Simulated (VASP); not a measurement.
# BP (F-43m) in VASP: a series of runs

Runs on BP. Level: PBE. Tasks: single point.

Program: VASP 6.6.1. These are calculated values, not measurements. Logs are shortened: lines on timing, memory, paths and dates and some standing lists are left out, and cuts for length are marked.

## (1) The cell of the first run

The structure is cubic, space group F-43m (No. 216). Conventional cell: a = 4.445 Å, b = 4.445 Å, c = 4.445 Å, α = 90.00°, β = 90.00°, γ = 90.00°. Within 2.6 Å of B (site symmetry -43m) lie 4 P at 1.92 Å. Within 2.6 Å of P (site symmetry -43m) lie 4 B at 1.92 Å.

## (2) Single point, PBE (10.98 Å³/atom)

INCAR reads:

```
ALGO = Normal ; EDIFF = 1E-6
ENCUT = 500 ; GGA = PE
GGA_COMPAT = F ; ISIF = 2
ISMEAR = -1 ; LASPH = T
LCHARG = F ; LREAL = F
LWAVE = F ; NBANDS = 11
NELM = 120 ; PREC = Accurate
SIGMA = 0.02
```

KPOINTS reads:

```
k-points
0
Gamma
  16 16 16
```

POSCAR reads:

```
BP
1.0
    0.0000000000      2.2226808807      2.2226808807
    2.2226808807      0.0000000000      2.2226808807
    2.2226808807      2.2226808807      0.0000000000
B P
1 1
Direct
    0.0000000000      0.0000000000      0.0000000000
    0.2500000000      0.2500000000      0.2500000000
```

Potentials or basis: VASP PAW PBE potentials, release 64 (B, P).

On the command line:

```
$ cat potpaw_PBE.64/B/POTCAR potpaw_PBE.64/P/POTCAR > POTCAR
$ mpirun -np 1 vasp_std > vasp.out
```

OUTCAR:

```text
EDIFF = 1E-6
   ENCUT = 500
   GGA = PE
   ISIF = 2
   ISMEAR = -1
   LASPH = T
   LREAL = F
   NELM = 120
   PREC = Accurate

 ion  position               nearest neighbor table
   1  0.000  0.000  0.000-   2 1.92   2 1.92   2 1.92   2 1.92
   2  0.250  0.250  0.250-   1 1.92   1 1.92   1 1.92   1 1.92

  LATTYP: Found a face centered cubic cell.
 ALAT       =     4.4453617614

  Lattice vectors:

 A1 = (   0.0000000000,   2.2226808807,   2.2226808807)
 A2 = (   2.2226808807,   0.0000000000,   2.2226808807)
 A3 = (   2.2226808807,   2.2226808807,   0.0000000000)

Analysis of symmetry for initial positions (statically):
=====================================================================
 Subroutine PRICEL returns:
 Original cell was already a primitive cell.

 Routine SETGRP: Setting up the symmetry group for a
 face centered cubic supercell.

 Subroutine GETGRP returns: Found 24 space group operations
 (whereof 24 operations were pure point group operations)
 out of a pool of 48 trial point group operations.

The static configuration has the point symmetry T_d .

Analysis of symmetry for dynamics (positions and initial velocities):
=====================================================================
 Subroutine PRICEL returns:
 Original cell was already a primitive cell.

 Routine SETGRP: Setting up the symmetry group for a
 face centered cubic supercell.

 Subroutine GETGRP returns: Found 24 space group operations
 (whereof 24 operations were pure point group operations)
 out of a pool of 48 trial point group operations.

The dynamic configuration has the point symmetry T_d .

 Subroutine INISYM returns: Found 24 space group operations
 (whereof 24 operations are pure point group operations),
 and found     1 'primitive' translations

----------------------------------------------------------------------------------------

                                     Primitive cell

  volume of cell :      21.9615

  direct lattice vectors                    reciprocal lattice vectors
     0.000000000  2.222680881  2.222680881    -0.224953570  0.224953570  0.224953570
     2.222680881  0.000000000  2.222680881     0.224953570 -0.224953570  0.224953570
     2.222680881  2.222680881  0.000000000     0.224953570  0.224953570 -0.224953570

  length of vectors
     3.143345446  3.143345446  3.143345446     0.389631013  0.389631013  0.389631013

  position of ions in fractional coordinates (direct lattice)
     0.000000000  0.000000000  0.000000000
     0.250000000  0.250000000  0.250000000

  ion indices of the primitive-cell ions
   primitive index   ion index
                 1           1
                 2           2

----------------------------------------------------------------------------------------

 KPOINTS: k-points

Automatic generation of k-mesh.
 Grid dimensions read from file:
 generate k-points for:   16   16   16

 Generating k-lattice:

  Cartesian coordinates                     Fractional coordinates (reciprocal lattice)
    -0.014059598  0.014059598  0.014059598     0.062500000  0.000000000  0.000000000
     0.014059598 -0.014059598  0.014059598     0.000000000  0.062500000  0.000000000
     0.014059598  0.014059598 -0.014059598     0.000000000  0.000000000  0.062500000

  Length of vectors
     0.024351938  0.024351938  0.024351938

  Shift w.r.t. Gamma in fractional coordinates (k-lattice)
     0.000000000  0.000000000  0.000000000

 Subroutine IBZKPT returns following result:
 ===========================================

 Found    145 irreducible k-points:

 Following reciprocal coordinates:
            Coordinates               Weight
  0.000000  0.000000  0.000000      1.000000
  0.062500  0.000000  0.000000      8.000000
  0.125000  0.000000  0.000000      8.000000
  0.187500  0.000000  0.000000      8.000000
  0.250000  0.000000  0.000000      8.000000
  0.312500  0.000000  0.000000      8.000000
[... 16 lines left out ...]
 -0.125000  0.062500  0.000000     24.000000
 -0.062500  0.062500  0.000000     12.000000
 [... further k-points ...]
   k-points           NKPTS =    145   k-points in BZ     NKDIM =    145   number of bands    NBANDS=     11
   number of dos      NEDOS =    301   number of ions     NIONS =      2
   total plane-waves  NPLWV =  13824
   dimension x,y,z NGX =    24 NGY =   24 NGZ =   24
   dimension x,y,z NGXF=    48 NGYF=   48 NGZF=   48
   ions per type =               1   1
   NGX,Y,Z   is equivalent  to a cutoff of  12.69, 12.69, 12.69 a.u.
   NGXF,Y,Z  is equivalent  to a cutoff of  25.39, 25.39, 25.39 a.u.
 SYSTEM =  unknown system
   PREC   = accura    normal or accurate (medium, high low for compatibility)
   ISTART =      0    job   : 0-new  1-cont  2-samecut
   ICHARG =      2    charge: 1-file 2-atom 10-const
   ISPIN  =      1    spin polarized calculation?
   LNONCOLLINEAR =      F non collinear calculations
   LSORBIT =      F    spin-orbit coupling
   LASPH  =      T    aspherical Exc in radial PAW
   ENCUT  =  500.0 eV  36.75 Ry    6.06 a.u.   5.73  5.73  5.73*2*pi/ulx,y,z
   NELM   =    120;   NELMIN=  2; NELMDL= -5     # of ELM steps
   EDIFF  = 0.1E-05   stopping-criterion for ELM
   LREAL  =      F    real-space projection
   EDIFFG = 0.1E-04   stopping-criterion for IOM
   NSW    =      0    number of steps for IOM
   IBRION =     -1    ionic relax: 0-MD 1-quasi-New 2-CG
   NFREE  =      0    steps in history (QN), initial steepest desc. (CG)
   ISIF   =      2    stress and relaxation
   ISYM   =      2    0-nonsym 1-usesym 2-fastsym
   POTIM  = 0.5000    time-step for ionic-motion
   TEBEG  =    0.0;   TEEND  =   0.0 temperature during run
   PSTRESS=    0.0 pullay stress
   NELECT =       8.0000    total number of electrons
   NUPDOWN=      -1.0000    fix difference up-down
   EMIN   =  10.00;   EMAX   =-10.00  energy-range for DOS
   EFERMI =   0.00;   METHOD = LEGACY
   ISMEAR =    -1;   SIGMA  =   0.02  broadening in eV -4-tet -1-fermi 0-gaus
   EFERMI_NEDOS =   21; number of points for ismear=-14 and -15
   IALGO  =     38    algorithm
   IMIX   =      4    mixing-type and parameters
     AMIX     =   0.40;   BMIX     =  1.00
     AMIX_MAG =   1.60;   BMIX_MAG =  1.00
  volume/ion in A,a.u.               =      10.98        74.10
  Fermi-wavevector in a.u.,A,eV,Ry     =   1.169188  2.209445 18.599175  1.367001
  Thomas-Fermi vector in A             =   2.305664
   LORBIT       =      0    0 simple, 1 ext, 2 COOP (PROOUT), +10 PAW based schemes
   GGA     = PE    functional components
   LHFCALC =     F    Hartree Fock is set to
   AEXX    =    0.0000 exact exchange contribution
   IVDW    =     0    specifies the selected vdW correction
   LEPSILON=     F    determine dielectric tensor
   LRPA    =     F    only Hartree local field effects (RPA)
 non-spin polarized calculation
  energy-cutoff  :      500.00
  volume of cell :       21.96
 maximum number of plane-waves:       568
   NGX = 11   NGY = 11   NGZ = 11

 number of electron       8.0000000 magnetization

 Free energy of the ion-electron system (eV)
  ---------------------------------------------------
  ext. energy  EPLUGINS =         0.00000000
  ---------------------------------------------------
  free energy    TOTEN  =       -12.87414073 eV

  energy without entropy =      -12.87414073  energy(sigma->0) =      -12.87414073

 E-fermi :   8.6112     XC(G=0): -11.1755

 val. band max:        8.1801257928   @ k =   0.0000   0.0000   0.0000
 cond. band min:       9.3265871741   @ k =   0.4375   0.4375   0.0000
 fundamental gap:      1.1464613813
 Fermi energy:         8.6112070740

 k-point     1 :       0.0000    0.0000    0.0000
  band No.  band energies     occupation
      1      -7.8428      2.00000
      2       8.1801      2.00000
      3       8.1801      2.00000
      4       8.1801      2.00000
      5      11.6801      0.00000
      6      11.6801      0.00000
      7      11.6801      0.00000
      8      16.5140      0.00000
      9      20.1290      0.00000
     10      20.4906      0.00000
     11      20.4906      0.00000

 k-point     2 :       0.0625    0.0000    0.0000
  band No.  band energies     occupation
      1      -7.7687      2.00000
      2       7.5796      2.00000
      3       8.0471      2.00000
      4       8.0471      2.00000
      5      11.8640      0.00000
      6      11.8640      0.00000
      7      11.9408      0.00000
      8      16.6980      0.00000
      9      20.1393      0.00000
     10      20.1393      0.00000
     11      20.3788      0.00000

 k-point     3 :       0.1250    0.0000    0.0000
  band No.  band energies     occupation
      1      -7.5471      2.00000
      2       6.2592      2.00000
      3       7.7296      2.00000
      4       7.7296      2.00000
      5      12.3020      0.00000
      6      12.3032      0.00000
      7      12.3032      0.00000
      8      17.1945      0.00000
      9      19.5299      0.00000
     10      19.5299      0.00000
     11      21.0135      0.00000

 k-point     4 :       0.1875    0.0000    0.0000
  band No.  band energies     occupation
      1      -7.1812      2.00000
      2       4.7139      2.00000
      3       7.3580      2.00000
      4       7.3580      2.00000
      5      12.4686      0.00000
      6      12.7741      0.00000
      7      12.7741      0.00000
      8      17.8234      0.00000
      9      19.1604      0.00000
     10      19.1604      0.00000
     11      21.5666      0.00000
[... 239 lines left out ...]
 k-point    22 :      -0.1875    0.0625    0.0000
  band No.  band energies     occupation
      1      -6.9633      2.00000
      2       4.2110      2.00000
      3       6.4722      2.00000
      4       7.5262      2.00000
      5      12.6247      0.00000
      6      12.6666      0.00000
      7      13.3908      0.00000
      8      17.5477      0.00000
      9      18.3880      0.00000
     10      20.3533      0.00000
     11      21.9685      0.00000

 k-point    23 :      -0.1250    0.0625    0.0000
  band No.  band energies     occupation
      1      -7.3756      2.00000
      2       5.7448      2.00000
      3       6.8537      2.00000
      4       7.8709      2.00000
      5      12.1982      0.00000
      6      12.4806      0.00000
      7      13.0082      0.00000
      8      17.2535      0.00000
      9      18.6812      0.00000
     10      20.1089      0.00000
     11      21.4690      0.00000

 k-point    24 :      -0.0625    0.0625    0.0000
  band No.  band energies     occupation
      1      -7.6454      2.00000
      2       7.0301      2.00000
      3       7.3678      2.00000
      4       8.0840      2.00000
      5      11.8726      0.00000
      6      12.1235      0.00000
      7      12.4903      0.00000
      8      16.9250      0.00000
      9      19.3486      0.00000
     10      20.1990      0.00000
     11      20.7705      0.00000

 [... further k-points ...]

------------------------ aborting loop because EDIFF is reached ----------------------------------------

  FORCE on cell =-STRESS in cart. coord.  units (eV):
  Direction    XX          YY          ZZ          XY          YZ          ZX
  --------------------------------------------------------------------------------------
  -------------------------------------------------------------------------------------
  Total        1.6980414      1.6980414      1.6980414      0.0000000      0.0000000     -0.0000000
  in kB      123.8789523    123.8789523    123.8789523      0.0000000      0.0000000     -0.0000000
  external PRESSURE =     123.8789523 kB  Pullay stress =       0.0000000 kB

 VOLUME and BASIS-vectors are now :
 -----------------------------------------------------------------------------
  energy-cutoff  :      500.00
  volume of cell :       21.96
      direct lattice vectors                 reciprocal lattice vectors
     0.000000000  2.222680881  2.222680881    -0.224953570  0.224953570  0.224953570
     2.222680881  0.000000000  2.222680881     0.224953570 -0.224953570  0.224953570
     2.222680881  2.222680881  0.000000000     0.224953570  0.224953570 -0.224953570

 POSITION                                       TOTAL-FORCE (eV/Angst)
 -----------------------------------------------------------------------------------
      0.00000      0.00000      0.00000         0.000000      0.000000      0.000000
      1.11134      1.11134      1.11134        -0.000000     -0.000000      0.000000
 -----------------------------------------------------------------------------------
    total drift:                                0.000000      0.000000      0.000000

  FREE ENERGIE OF THE ION-ELECTRON SYSTEM (eV)
  ---------------------------------------------------
  free  energy   TOTEN  =       -12.8741407317 eV

  energy  without entropy=      -12.8741407317  energy(sigma->0) =      -12.87414073
```

It took 8.8 s on 1 thread of Intel Xeon 6975P-C (Granite Rapids), shared host; peak memory 0.15 GiB.

What came out:

| Quantity | Value |
| --- | --- |
| Free energy | -12.8741 eV |
| Pressure | 12.4 GPa |
| Band gap on the k mesh | 1.15 eV (least direct gap 3.50 eV) |

Caveat: the cell stands under pressure.

## (3) Single point, PBE (11.45 Å³/atom)

This run uses another cell than the first one, of 11.45 Å³/atom.

INCAR reads:

```
PREC = Accurate ; ENCUT = 500
EDIFF = 1E-6 ; ISMEAR = -1
SIGMA = 0.02 ; LREAL = F
LASPH = T ; NELM = 120
ALGO = Normal ; ISIF = 2
LWAVE = F ; LCHARG = F
GGA = PE ; NBANDS = 11
GGA_COMPAT = F
```

KPOINTS reads:

```
regular mesh
0
Gamma
  16 16 16
```

POSCAR reads:

```
BP
1.0
    0.0000000000      2.2537713532      2.2537713532
    2.2537713532      0.0000000000      2.2537713532
    2.2537713532      2.2537713532      0.0000000000
B P
1 1
Direct
    0.0000000000      0.0000000000      0.0000000000
    0.2500000000      0.2500000000      0.2500000000
```

Potentials or basis: VASP PAW PBE potentials, release 64 (B, P).

On the command line:

```
$ cat potpaw_PBE.64/B/POTCAR potpaw_PBE.64/P/POTCAR > POTCAR
$ mpirun -np 1 vasp_std > vasp.out
```

Run time: 9.4 s. Hardware: 1 thread of Intel Xeon 6975P-C (Granite Rapids), shared host; peak memory 0.15 GiB.

The run converged. Its results:

- Free energy: -12.9227 eV
- Pressure: 4.4 GPa
- Band gap on the k mesh: 1.21 eV (least direct gap 3.43 eV)

Levels at points of the mesh, in eV from the valence-band top:
| k point | band 1 | band 2 | band 3 | band 4 | band 5 | band 6 | band 7 | band 8 | band 9 |
| --- | --- | --- | --- | --- | --- | --- | --- | --- | --- |
| (0.00, 0.00, 0.00) | -15.64 | 0.00 | 0.00 | 0.00 | 3.43 | 3.43 | 3.43 | 7.68 | 11.65 |
| (0.50, 0.00, 0.00) | -12.24 | -9.18 | -1.78 | -1.78 | 3.90 | 4.73 | 4.73 | 10.20 | 14.76 |
| (0.50, 0.50, 0.00) | -10.68 | -8.69 | -4.19 | -4.19 | 1.29 | 1.64 | 12.31 | 12.31 | 15.48 |

Caveat: the cell stands under pressure.

## (4) Single point, PBE

This run uses another cell than the first one, of 11.68 Å³/atom.

INCAR reads:

```
SYSTEM = BP
ALGO = Normal
EDIFF = 1E-6
ENCUT = 500
GGA = PE
GGA_COMPAT = .FALSE.
ISIF = 2
ISMEAR = -1
LASPH = .TRUE.
LCHARG = .FALSE.
LREAL = .FALSE.
LWAVE = .FALSE.
NBANDS = 11
NELM = 120
PREC = Accurate
SIGMA = 0.02
```

KPOINTS reads:

```
k-points
0
G
  16 16 16
  0 0 0
```

POSCAR reads:

```
BP
1.0
    0.0000000000      2.2690000000      2.2690000000
    2.2690000000      0.0000000000      2.2690000000
    2.2690000000      2.2690000000      0.0000000000
B P
1 1
Direct
    0.0000000000      0.0000000000      0.0000000000
    0.2500000000      0.2500000000      0.2500000000
```

Potentials or basis: VASP PAW PBE potentials, release 64 (B, P).

On the command line:

```
$ cat potpaw_PBE.64/B/POTCAR potpaw_PBE.64/P/POTCAR > POTCAR
$ mpirun -np 1 vasp_std > vasp.out
```

OUTCAR:

```text
SYSTEM = BP
   EDIFF = 1E-6
   ENCUT = 500
   GGA = PE
   ISIF = 2
   ISMEAR = -1
   LASPH = .TRUE.
   LREAL = .FALSE.
   NELM = 120
   PREC = Accurate

 ion  position               nearest neighbor table
   1  0.000  0.000  0.000-   2 1.97   2 1.97   2 1.97   2 1.97
   2  0.250  0.250  0.250-   1 1.97   1 1.97   1 1.97   1 1.97

  LATTYP: Found a face centered cubic cell.
 ALAT       =     4.5380000000

  Lattice vectors:

 A1 = (   0.0000000000,   2.2690000000,   2.2690000000)
[... 521 lines left out ...]
------------------------ aborting loop because EDIFF is reached ----------------------------------------

  FORCE on cell =-STRESS in cart. coord.  units (eV):
  Direction    XX          YY          ZZ          XY          YZ          ZX
  --------------------------------------------------------------------------------------
  -------------------------------------------------------------------------------------
  Total        0.1306119      0.1306119      0.1306119      0.0000000     -0.0000000     -0.0000000
  in kB        8.9569454      8.9569454      8.9569454      0.0000000     -0.0000000     -0.0000000
  external PRESSURE =       8.9569454 kB  Pullay stress =       0.0000000 kB

 VOLUME and BASIS-vectors are now :
 -----------------------------------------------------------------------------
  energy-cutoff  :      500.00
  volume of cell :       23.36
      direct lattice vectors                 reciprocal lattice vectors
     0.000000000  2.269000000  2.269000000    -0.220361393  0.220361393  0.220361393
     2.269000000  0.000000000  2.269000000     0.220361393 -0.220361393  0.220361393
     2.269000000  2.269000000  0.000000000     0.220361393  0.220361393 -0.220361393

 POSITION                                       TOTAL-FORCE (eV/Angst)
 -----------------------------------------------------------------------------------
      0.00000      0.00000      0.00000         0.000000      0.000000     -0.000000
      1.13450      1.13450      1.13450        -0.000000     -0.000000      0.000000
 -----------------------------------------------------------------------------------
    total drift:                                0.000000      0.000000      0.000000

  FREE ENERGIE OF THE ION-ELECTRON SYSTEM (eV)
  ---------------------------------------------------
  free  energy   TOTEN  =       -12.9304719086 eV

  energy  without entropy=      -12.9304719086  energy(sigma->0) =      -12.93047191
```

It took 10 s on 1 thread of Intel Xeon 6975P-C (Granite Rapids), shared host; peak memory 0.15 GiB.

Results:

| Property | Result |
| --- | --- |
| Free energy | -12.9305 eV |
| Pressure | 0.9 GPa |
| Band gap on the k mesh | 1.25 eV (least direct gap 3.40 eV) |

## (5) The runs side by side

| cell | gap on the mesh (eV) | pressure (GPa) |
| --- | --- | --- |
| a = 3.143 Å, angles 60.0°, 2 atoms | 1.15 | 12.4 |
| a = 3.187 Å, angles 60.0°, 2 atoms | 1.21 | 4.4 |
| a = 3.209 Å, angles 60.0°, 2 atoms | 1.25 | 0.9 |

Alike in all rows: task single point; level PBE; potentials or basis VASP PAW PBE potentials, release 64 (B, P); no spin polarisation; k mesh 16 × 16 × 16; cutoff (eV) 500; smearing fermi-dirac 0.02 eV.

Caveats: the cell stands under pressure (at least some runs).

Absolute energies hang on the potentials; compare differences alone.
